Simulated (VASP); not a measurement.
# AlNi (Pm-3m) in VASP: single point with LDA

Aim: the single point of AlNi with LDA.

All numbers are computed with VASP 6.6.1; they aren't measurements. Logs are shortened: lines on timing, memory, paths and dates and some standing lists are left out, and cuts for length are marked.

## 1. The cell of the first run

Symmetry: Pm-3m, No. 221, cubic system. Conventional cell: a = 2.832 Å, b = 2.832 Å, c = 2.832 Å, α = 90.00°, β = 90.00°, γ = 90.00°. Within 3.2 Å of Ni (site symmetry m-3m) lie 8 Al at 2.45 Å and 6 Ni at 2.83 Å. Al (site symmetry m-3m) has 8 Ni at 2.45 Å and 6 Al at 2.83 Å within 3.2 Å.

## 2. Single point, LDA

Contents of INCAR:

```
ALGO = Normal
EDIFF = 1E-6
ENCUT = 600
GGA = CA
GGA_COMPAT = False
ISIF = 2
ISMEAR = 0
LASPH = True
LCHARG = True
LELF = True
LREAL = False
LVHAR = True
LWAVE = False
NBANDS = 14
NELM = 120
PREC = Accurate
SIGMA = 0.1
```

Contents of KPOINTS:

```
k-points
0
Gamma
  14 14 14
```

Contents of POSCAR:

```
AlNi
1.0
    2.8323626117      0.0000000000      0.0000000000
    0.0000000000      2.8323626117      0.0000000000
    0.0000000000      0.0000000000      2.8323626117
Ni Al
1 1
Direct
    0.0000000000      0.0000000000      0.0000000000
    0.5000000000      0.5000000000      0.5000000000
```

Potentials or basis: VASP PAW LDA potentials, release 64 (Ni, Al).

On the command line:

```sh
cat potpaw_LDA.64/Ni/POTCAR potpaw_LDA.64/Al/POTCAR > POTCAR
mpirun -np 1 vasp_std > vasp.out
```

OUTCAR:

```text
EDIFF = 1E-6
   ENCUT = 600
   GGA = CA
   ISIF = 2
   ISMEAR = 0
   LASPH = True
   LREAL = False
   NELM = 120
   PREC = Accurate

 ion  position               nearest neighbor table
   1  0.000  0.000  0.000-   2 2.45   2 2.45   2 2.45   2 2.45   2 2.45   2 2.45   2 2.45   2 2.45

   2  0.500  0.500  0.500-   1 2.45   1 2.45   1 2.45   1 2.45   1 2.45   1 2.45   1 2.45   1 2.45

  LATTYP: Found a simple cubic cell.
 ALAT       =     2.8323626117

  Lattice vectors:

 A1 = (   2.8323626117,   0.0000000000,   0.0000000000)
 A2 = (   0.0000000000,   2.8323626117,   0.0000000000)
 A3 = (   0.0000000000,   0.0000000000,   2.8323626117)

Analysis of symmetry for initial positions (statically):
=====================================================================
 Subroutine PRICEL returns:
 Original cell was already a primitive cell.

 Routine SETGRP: Setting up the symmetry group for a
 simple cubic supercell.

 Subroutine GETGRP returns: Found 48 space group operations
 (whereof 48 operations were pure point group operations)
 out of a pool of 48 trial point group operations.

The static configuration has the point symmetry O_h .

Analysis of symmetry for dynamics (positions and initial velocities):
=====================================================================
 Subroutine PRICEL returns:
 Original cell was already a primitive cell.

 Routine SETGRP: Setting up the symmetry group for a
 simple cubic supercell.

 Subroutine GETGRP returns: Found 48 space group operations
 (whereof 48 operations were pure point group operations)
 out of a pool of 48 trial point group operations.

The dynamic configuration has the point symmetry O_h .

 Subroutine INISYM returns: Found 48 space group operations
 (whereof 48 operations are pure point group operations),
 and found     1 'primitive' translations

----------------------------------------------------------------------------------------

                                     Primitive cell

  volume of cell :      22.7220

  direct lattice vectors                    reciprocal lattice vectors
     2.832362612  0.000000000  0.000000000     0.353062138  0.000000000  0.000000000
     0.000000000  2.832362612  0.000000000     0.000000000  0.353062138  0.000000000
     0.000000000  0.000000000  2.832362612     0.000000000  0.000000000  0.353062138

  length of vectors
     2.832362612  2.832362612  2.832362612     0.353062138  0.353062138  0.353062138

  position of ions in fractional coordinates (direct lattice)
     0.000000000  0.000000000  0.000000000
     0.500000000  0.500000000  0.500000000

  ion indices of the primitive-cell ions
   primitive index   ion index
                 1           1
                 2           2

----------------------------------------------------------------------------------------

 KPOINTS: k-points

Automatic generation of k-mesh.
 Grid dimensions read from file:
 generate k-points for:   14   14   14

 Generating k-lattice:

  Cartesian coordinates                     Fractional coordinates (reciprocal lattice)
     0.025218724  0.000000000  0.000000000     0.071428571  0.000000000  0.000000000
     0.000000000  0.025218724  0.000000000     0.000000000  0.071428571  0.000000000
     0.000000000  0.000000000  0.025218724     0.000000000  0.000000000  0.071428571

  Length of vectors
     0.025218724  0.025218724  0.025218724

  Shift w.r.t. Gamma in fractional coordinates (k-lattice)
     0.000000000  0.000000000  0.000000000

 Subroutine IBZKPT returns following result:
 ===========================================

 Found    120 irreducible k-points:

 Following reciprocal coordinates:
            Coordinates               Weight
  0.000000  0.000000  0.000000      1.000000
  0.071429  0.000000  0.000000      6.000000
  0.142857  0.000000  0.000000      6.000000
  0.214286  0.000000  0.000000      6.000000
  0.285714  0.000000  0.000000      6.000000
  0.357143  0.000000  0.000000      6.000000
[... 16 lines left out ...]
  0.285714  0.214286  0.000000     24.000000
  0.357143  0.214286  0.000000     24.000000
 [... further k-points ...]
   k-points           NKPTS =    120   k-points in BZ     NKDIM =    120   number of bands    NBANDS=     14
   number of dos      NEDOS =    301   number of ions     NIONS =      2
   total plane-waves  NPLWV =  13824
   dimension x,y,z NGX =    24 NGY =   24 NGZ =   24
   dimension x,y,z NGXF=    48 NGYF=   48 NGZF=   48
   ions per type =               1   1
   NGX,Y,Z   is equivalent  to a cutoff of  14.09, 14.09, 14.09 a.u.
   NGXF,Y,Z  is equivalent  to a cutoff of  28.17, 28.17, 28.17 a.u.
 SYSTEM =  unknown system
   PREC   = accura    normal or accurate (medium, high low for compatibility)
   ISTART =      0    job   : 0-new  1-cont  2-samecut
   ICHARG =      2    charge: 1-file 2-atom 10-const
   ISPIN  =      1    spin polarized calculation?
   LNONCOLLINEAR =      F non collinear calculations
   LSORBIT =      F    spin-orbit coupling
   LASPH  =      T    aspherical Exc in radial PAW
   ENCUT  =  600.0 eV  44.10 Ry    6.64 a.u.   5.66  5.66  5.66*2*pi/ulx,y,z
   NELM   =    120;   NELMIN=  2; NELMDL= -5     # of ELM steps
   EDIFF  = 0.1E-05   stopping-criterion for ELM
   LREAL  =      F    real-space projection
   EDIFFG = 0.1E-04   stopping-criterion for IOM
   NSW    =      0    number of steps for IOM
   IBRION =     -1    ionic relax: 0-MD 1-quasi-New 2-CG
   NFREE  =      0    steps in history (QN), initial steepest desc. (CG)
   ISIF   =      2    stress and relaxation
   ISYM   =      2    0-nonsym 1-usesym 2-fastsym
   POTIM  = 0.5000    time-step for ionic-motion
   TEBEG  =    0.0;   TEEND  =   0.0 temperature during run
   PSTRESS=    0.0 pullay stress
   NELECT =      13.0000    total number of electrons
   NUPDOWN=      -1.0000    fix difference up-down
   EMIN   =  10.00;   EMAX   =-10.00  energy-range for DOS
   EFERMI =   0.00;   METHOD = LEGACY
   ISMEAR =     0;   SIGMA  =   0.10  broadening in eV -4-tet -1-fermi 0-gaus
   EFERMI_NEDOS =   21; number of points for ismear=-14 and -15
   IALGO  =     38    algorithm
   IMIX   =      4    mixing-type and parameters
     AMIX     =   0.40;   BMIX     =  1.00
     AMIX_MAG =   1.60;   BMIX_MAG =  1.00
  volume/ion in A,a.u.               =      11.36        76.67
  Fermi-wavevector in a.u.,A,eV,Ry     =   1.359066  2.568262 25.130769  1.847059
  Thomas-Fermi vector in A             =   2.485845
   LORBIT       =      0    0 simple, 1 ext, 2 COOP (PROOUT), +10 PAW based schemes
   GGA     = CA    functional components
   LHFCALC =     F    Hartree Fock is set to
   AEXX    =    0.0000 exact exchange contribution
   IVDW    =     0    specifies the selected vdW correction
   LEPSILON=     F    determine dielectric tensor
   LRPA    =     F    only Hartree local field effects (RPA)
 non-spin polarized calculation
 Gauss-broadening in eV      SIGMA  =   0.10
  energy-cutoff  :      600.00
  volume of cell :       22.72
 maximum number of plane-waves:       780
 NGX is ok and might be reduce to    24

 number of electron      12.9999994 magnetization

 Free energy of the ion-electron system (eV)
  ---------------------------------------------------
  ext. energy  EPLUGINS =         0.00000000
  ---------------------------------------------------
  free energy    TOTEN  =       -12.19688467 eV

  energy without entropy =      -12.19199723  energy(sigma->0) =      -12.19444095

 E-fermi :  10.4134     XC(G=0): -12.5510

 val. band max:       10.4067486714   @ k =   0.3571   0.2143   0.0714
 cond. band min:      10.4158028618   @ k =   0.3571   0.1429   0.1429
 fundamental gap:      0.0090541904
 Fermi energy:        10.4133833577

 k-point     1 :       0.0000    0.0000    0.0000
  band No.  band energies     occupation
      1      -1.0194      2.00000
      2       6.9420      2.00000
      3       6.9420      2.00000
      4       8.7675      2.00000
      5       8.7675      2.00000
      6       8.7675      2.00000
      7      16.1291      0.00000
      8      16.1291      0.00000
      9      16.1291      0.00000
     10      18.8286      0.00000
     11      18.8286      0.00000
     12      24.9377      0.00000
     13      31.8426      0.00000
     14      31.8426      0.00000

 k-point     2 :       0.0714    0.0000    0.0000
  band No.  band energies     occupation
      1      -0.9220      2.00000
      2       6.9373      2.00000
      3       6.9655      2.00000
      4       8.7238      2.00000
      5       8.7238      2.00000
      6       8.7723      2.00000
      7      15.1353      0.00000
      8      16.2576      0.00000
      9      16.2576      0.00000
     10      18.8301      0.00000
     11      19.7325      0.00000
     12      25.2648      0.00000
     13      30.7864      0.00000
     14      30.7864      0.00000

 k-point     3 :       0.1429    0.0000    0.0000
  band No.  band energies     occupation
      1      -0.6315      2.00000
      2       6.8991      2.00000
      3       7.0323      2.00000
      4       8.6057      2.00000
      5       8.6057      2.00000
      6       8.7856      2.00000
      7      13.5030      0.00000
      8      16.6306      0.00000
      9      16.6306      0.00000
     10      18.8343      0.00000
     11      21.0517      0.00000
     12      26.3029      0.00000
     13      29.0336      0.00000
     14      29.0336      0.00000

 k-point     4 :       0.2143    0.0000    0.0000
  band No.  band energies     occupation
      1      -0.1526      2.00000
      2       6.7468      2.00000
      3       7.1310      2.00000
      4       8.4454      2.00000
      5       8.4454      2.00000
      6       8.8050      2.00000
      7      11.9773      0.00000
      8      17.2178      0.00000
      9      17.2178      0.00000
     10      18.8409      0.00000
     11      22.1029      0.00000
     12      27.2696      0.00000
     13      27.2696      0.00000
     14      28.0294      0.00000

 k-point     5 :       0.2857    0.0000    0.0000
  band No.  band energies     occupation
      1       0.5064      2.00000
      2       6.3365      2.00000
      3       7.2437      2.00000
      4       8.2796      2.00000
      5       8.2796      2.00000
      6       8.8266      2.00000
      7      10.8073      0.00000
      8      17.9841      0.00000
      9      17.9841      0.00000
     10      18.8489      0.00000
     11      22.9579      0.00000
[... 276 lines left out ...]
 k-point    22 :       0.2143    0.2143    0.0000
  band No.  band energies     occupation
      1       0.6875      2.00000
      2       6.9905      2.00000
      3       7.0347      2.00000
      4       8.0791      2.00000
      5       8.4546      2.00000
      6       8.5443      2.00000
      7      12.1284      0.00000
      8      13.5155      0.00000
      9      18.2629      0.00000
     10      20.1316      0.00000
     11      23.1591      0.00000
     12      25.5194      0.00000
     13      27.5991      0.00000
     14      28.0318      0.00000

 k-point    23 :       0.2857    0.2143    0.0000
  band No.  band energies     occupation
      1       1.3224      2.00000
      2       6.6519      2.00000
      3       7.1916      2.00000
      4       7.9817      2.00000
      5       8.3304      2.00000
      6       8.5396      2.00000
      7      11.1905      0.00000
      8      13.7183      0.00000
      9      19.0032      0.00000
     10      19.5799      0.00000
     11      22.4392      0.00000
     12      26.1696      0.00000
     13      26.7287      0.00000
     14      28.2586      0.00000

 k-point    24 :       0.3571    0.2143    0.0000
  band No.  band energies     occupation
      1       2.1118      2.00000
      2       5.9933      2.00000
      3       7.3684      2.00000
      4       7.9373      2.00000
      5       8.2004      2.00000
      6       8.5612      2.00000
      7      10.3393      1.70536
      8      14.3645      0.00000
      9      18.5065      0.00000
     10      19.8922      0.00000
     11      22.3887      0.00000
     12      24.6868      0.00000
     13      27.0438      0.00000
     14      28.5691      0.00000

 [... further k-points ...]

------------------------ aborting loop because EDIFF is reached ----------------------------------------

  FORCE on cell =-STRESS in cart. coord.  units (eV):
  Direction    XX          YY          ZZ          XY          YZ          ZX
  --------------------------------------------------------------------------------------
  -------------------------------------------------------------------------------------
  Total        0.0547030      0.0547030      0.0547030      0.0000000      0.0000000     -0.0000000
  in kB        3.8572280      3.8572280      3.8572280      0.0000000      0.0000000     -0.0000000
  external PRESSURE =       3.8572280 kB  Pullay stress =       0.0000000 kB

 VOLUME and BASIS-vectors are now :
 -----------------------------------------------------------------------------
  energy-cutoff  :      600.00
  volume of cell :       22.72
      direct lattice vectors                 reciprocal lattice vectors
     2.832362612  0.000000000  0.000000000     0.353062138  0.000000000  0.000000000
     0.000000000  2.832362612  0.000000000     0.000000000  0.353062138  0.000000000
     0.000000000  0.000000000  2.832362612     0.000000000  0.000000000  0.353062138

 POSITION                                       TOTAL-FORCE (eV/Angst)
 -----------------------------------------------------------------------------------
      0.00000      0.00000      0.00000         0.000000      0.000000      0.000000
      1.41618      1.41618      1.41618         0.000000      0.000000      0.000000
 -----------------------------------------------------------------------------------
    total drift:                                0.000000      0.000000      0.000000

  FREE ENERGIE OF THE ION-ELECTRON SYSTEM (eV)
  ---------------------------------------------------
  free  energy   TOTEN  =       -12.1968846704 eV

  energy  without entropy=      -12.1919972327  energy(sigma->0) =      -12.19444095
```

Wall time 16 s (1 thread of Intel Xeon 8481C, shared host); peak memory 0.17 GiB.

What came out:

```yaml
Free_energy: -12.1969 eV
Pressure: 0.4 GPa
Band_gap_on_the_k_mesh: zero (an odd number of electrons rules out a gap without spin polarisation)
```

Spin polarisation is off, so any magnetic state and its effect on volume and gap are missing.
